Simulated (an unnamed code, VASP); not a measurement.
Hf3Ta2F in VASP and in the unnamed code

INCAR

```
PREC     = Accurate       # precision mode
ENCUT    = 600            # plane-wave cutoff, eV
EDIFF    = 1E-7           # SCF threshold, eV
ISMEAR   = 0              # smearing method
SIGMA    = 0.1            # smearing width, eV
LREAL    = False          # projectors in reciprocal space
LASPH    = True           # aspherical terms in the spheres
NELM     = 60             # most SCF steps
ALGO     = Normal         # electronic algorithm
ISIF     = 3              # what is computed and relaxed
LWAVE    = False          # write WAVECAR
LCHARG   = False          # write CHGCAR
GGA      = PE             # functional
IBRION   = 2              # ionic algorithm
NSW      = 100            # ionic steps
EDIFFG   = -0.01          # ionic threshold
```

KPOINTS

```
Automatic mesh
0
Gamma
  12 12 4
```

POSCAR

```
Hf3Ta2F
1.0
    2.9683538059      0.0000000000      0.0000000000
    0.0000000000      2.9683538059      0.0000000000
    0.0000000000      0.0000000000     12.8002448718
Hf Ta F
3 2 1
Direct
    0.5000000000      0.5000000000      0.1482595592
    0.5000000000      0.5000000000      0.5000000000
    0.5000000000      0.5000000000      0.8517404408
    0.0000000000      0.0000000000      0.3157596187
    0.0000000000      0.0000000000      0.6842403813
    0.0000000000      0.0000000000      0.0000000000
```

Input for the unnamed code:

```yaml
crystal:
  lattice:
    - [2.9683538059, 0.0, 0.0]
    - [0.0, 2.9683538059, 0.0]
    - [0.0, 0.0, 12.8002448718]
  atoms:
    - { symbol: Hf, position: [0.5, 0.5, 0.1482595592] }
    - { symbol: Hf, position: [0.5, 0.5, 0.5] }
    - { symbol: Hf, position: [0.5, 0.5, 0.8517404408] }
    - { symbol: Ta, position: [0.0, 0.0, 0.3157596187] }
    - { symbol: Ta, position: [0.0, 0.0, 0.6842403813] }
    - { symbol: F, position: [0.0, 0.0, 0.0] }
basis:
  ecutwfc: 420
kpoints:
  mp_grid: { grid: [12, 12, 4] }
hamiltonian:
  xc: pbe
scf:
  occupations: { method: gaussian, width: 0.1 }
output:
  forces: true
  stress: true
  eigenvalues: true
  write_density: true
  write_potential: true
  elf: true
  volumetric_format: npy
relax:
  adjacent_minimum: "off"
  f_tol: 0.01
  max_steps: 80
  cell: { stress_tol: 0.05 }
```

Change from the starting cell: species swapped into the Pr3MgAl2 type (P4/mmm, No. 123).

Alike in both runs: task relaxation of cell and atoms; functional PBE; k mesh 12 × 12 × 4; occupations gaussian, width 0.1 eV; no spin polarisation.

|  | VASP | unnamed code |
| --- | --- | --- |
| version | VASP 6.6.1 | unnamed code |
| potentials or method | VASP PAW PBE potentials, release 64 (Hf_pv, Ta_pv, F) | scalar-relativistic, plane waves, PAW |
| plane-wave cutoff (eV) | 600 | 420 |
| valence electrons in the cell | 59 | 111 |

The unnamed code gave:

* gap on the k mesh at the Fermi level, each at its own relaxed structure (eV): none
* relaxed volume (Å³/atom): 18.88
* relaxed length of the cell vector where the two differ most in proportion (Å): 12.621

Task: Estimate VASP's values.

Result: gap on the k mesh at the Fermi level, each at its own relaxed structure (eV): none; relaxed volume (Å³/atom): 18.81; relaxed length of the cell vector where the two differ most in proportion (Å): 12.591.

A gap of «none» marks a metal or a gap that the smearing closes. VASP's potentials hold 59 valence electrons a cell and the unnamed code's 111, so a difference there can come from the potentials and not from the codes.

Neither program's run includes spin-orbit coupling.

Cost of the runs:

|  | VASP | unnamed code |
| --- | --- | --- |
| wall time | not given | 5.2 min |
| run on | 1 core | 1 thread |
| processor | Intel Xeon 8259CL | Arm Neoverse V1 |
| launch command | `mpirun -np 1 vasp_std > vasp.out` | `dft run input.yaml --threads 1 --pin off --max-ram 2560MiB --backend cpu --events-out ev --progress --plain --runs-dir out` |

Each time is that of a single run on a shared host, so it is rough. The unnamed code's time covers its whole relaxation, of 6 steps. The unnamed code was a development build. These times show the scale of the cost.
